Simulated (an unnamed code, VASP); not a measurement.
## One calculation of Ta2C, two programs

```
Ta C
1.0
     2.91279    0.00000    0.00000
    -1.45639    2.52255    0.00000
     0.00000    0.00000    5.55710
Ta C
2 1
Direct
  0.33333 0.66667 0.25288
  0.66667 0.33333 0.74712
  0.00000 0.00000 0.00000
```

Alike in both runs: task single point; functional PBEsol; k mesh 18 × 18 × 12; occupations gaussian, width 0.15 eV; no spin polarisation.

|  | VASP | unnamed code |
| --- | --- | --- |
| version | VASP 6.6.1 | unnamed code |
| potentials or method | VASP PAW PBE potentials, release 64 (Ta_pv, C) | scalar-relativistic, plane waves, PAW |
| plane-wave cutoff (eV) | 520 | 420 |
| valence electrons in the cell | 26 | 30 |

```tsv
	VASP	unnamed code	unnamed code less VASP
gap on the k mesh at the Fermi level (eV)	none	none	-
pressure (GPa)	3.6	3.1	-0.54
traceless stress, the component that is largest in VASP (GPa)	-45.15	-45.23	-0.082
rms of the force components (eV/Å)	0.319	0.340	+0.0209
```

VASP's potentials were made for PBE, not for PBEsol. Atom by atom the forces differ by 0.021 eV/Å (rms over components). A gap of «none» marks a metal or a gap that the smearing closes. VASP's potentials hold 26 valence electrons a cell and the unnamed code's 30, so a difference there can come from the potentials and not from the codes.

Neither program's run includes spin-orbit coupling.

Run times:

|  | VASP | unnamed code |
| --- | --- | --- |
| wall time | not given | 8.2 s |
| run on | 1 core | 1 thread |
| processor | Intel Xeon Platinum 8259CL (Skylake/Cascade Lake) | Intel Xeon Platinum 8488C (Sapphire Rapids) |
| launch command | `mpirun -np 1 vasp_std > vasp.out` | `dft run input.yaml --threads 1 --pin off --max-ram 2560MiB --backend cpu --events-out ev --progress --plain --runs-dir out` |

Each run was timed once on a host shared with other jobs, which can slow it. A time includes anything else that the run computed. The unnamed code was a development build.
